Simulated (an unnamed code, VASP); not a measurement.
Two plane-wave programs on SnTe3As

File INCAR:

```
  ALGO = Normal
  EDIFF = 1E-6
  EDIFFG = -0.04
  ENCUT = 600
  GGA = PE
  IBRION = 2
  ISIF = 3
  ISMEAR = 0
  LASPH = T
  LCHARG = F
  LREAL = F
  LWAVE = F
  NELM = 60
  NSW = 90
  PREC = Accurate
  SIGMA = 0.1
```

KPOINTS

```
k-points
0
Gamma
  3 3 4
```

Contents of POSCAR:

```
SnTe3As
1.0
    7.3065775500      0.0000000000      0.0000000000
   -3.6532887700      6.3276817700      0.0000000000
    0.0000000000      0.0000000000      6.4964621500
Sn Te As
2 6 2
Direct
    0.6666666700      0.3333333300      0.2500000000
    0.3333333300      0.6666666700      0.7500000000
    0.3253210500      0.1626605200      0.7500000000
    0.6746789500      0.8373394800      0.2500000000
    0.8373394800      0.1626605200      0.7500000000
    0.1626605200      0.8373394800      0.2500000000
    0.8373394800      0.6746789500      0.7500000000
    0.1626605200      0.3253210500      0.2500000000
    0.0000000000      0.0000000000      0.5000000000
    0.0000000000      0.0000000000      0.0000000000
```

Input for the unnamed code:

```yaml
crystal:
  lattice:
    - [7.30657755, 0.0, 0.0]
    - [-3.65328877, 6.32768177, 0.0]
    - [0.0, 0.0, 6.49646215]
  atoms:
    - { symbol: Sn, position: [0.66666667, 0.33333333, 0.25] }
    - { symbol: Sn, position: [0.33333333, 0.66666667, 0.75] }
    - { symbol: Te, position: [0.32532105, 0.16266052, 0.75] }
    - { symbol: Te, position: [0.67467895, 0.83733948, 0.25] }
    - { symbol: Te, position: [0.83733948, 0.16266052, 0.75] }
    - { symbol: Te, position: [0.16266052, 0.83733948, 0.25] }
    - { symbol: Te, position: [0.83733948, 0.67467895, 0.75] }
    - { symbol: Te, position: [0.16266052, 0.32532105, 0.25] }
    - { symbol: As, position: [0.0, 0.0, 0.5] }
    - { symbol: As, position: [0.0, 0.0, 0.0] }
basis:
  ecutwfc: 420
kpoints:
  mp_grid: { grid: [3, 3, 4] }
hamiltonian:
  xc: pbe
scf:
  occupations: { method: gaussian, width: 0.1 }
  lower_state_search: "off"
output:
  forces: true
  stress: true
  eigenvalues: true
relax:
  adjacent_minimum: "off"
  f_tol: 0.04
  max_steps: 70
  cell: { stress_tol: 0.4 }
```

Change from the starting cell: species swapped into the TlVCl3 type (P6_3/mmc, No. 194).

Alike in both runs: task relaxation of cell and atoms; functional PBE; k mesh 3 × 3 × 4; occupations gaussian, width 0.1 eV; no spin polarisation.

|  | VASP | unnamed code |
| --- | --- | --- |
| version | VASP 6.6.1 | unnamed code |
| potentials or method | VASP PAW PBE potentials, release 64 (Sn_d, Te, As) | scalar-relativistic, plane waves, PAW |
| plane-wave cutoff (eV) | 600 | 420 |
| valence electrons in the cell | 74 | 154 |

|  | VASP | unnamed code | unnamed code less VASP |
| --- | --- | --- | --- |
| gap on the k mesh at the Fermi level, each at its own relaxed structure (eV) | none | none | - |
| relaxed volume (Å³/atom) | 30.84 | 30.97 | +0.127 |
| relaxed length of the cell vector where the two differ most in proportion (Å) | 6.767 | 6.824 | +0.0564 |

A gap of «none» marks a metal or a gap that the smearing closes. VASP's potentials hold 74 valence electrons a cell and the unnamed code's 154, so a difference there can come from the potentials and not from the codes.

Spin-orbit coupling is off throughout.

Time and hardware:

|  | unnamed code | VASP |
| --- | --- | --- |
| wall time | 96 s | not given |
| run on | 1 thread | 1 core |
| processor | Intel Xeon at 2.7 GHz | AMD EPYC 7R43 (Zen 3) |
| launch command | `dft run input.yaml --threads 1 --pin off --max-ram 2560MiB --backend cpu --events-out ev --progress --plain --runs-dir out` | `mpirun -np 1 vasp_std > vasp.out` |

Each run was timed once on a host shared with other jobs, which can slow it. The unnamed code's time covers its whole relaxation, of 5 steps. The unnamed code was a development build. These times show the scale of the cost.
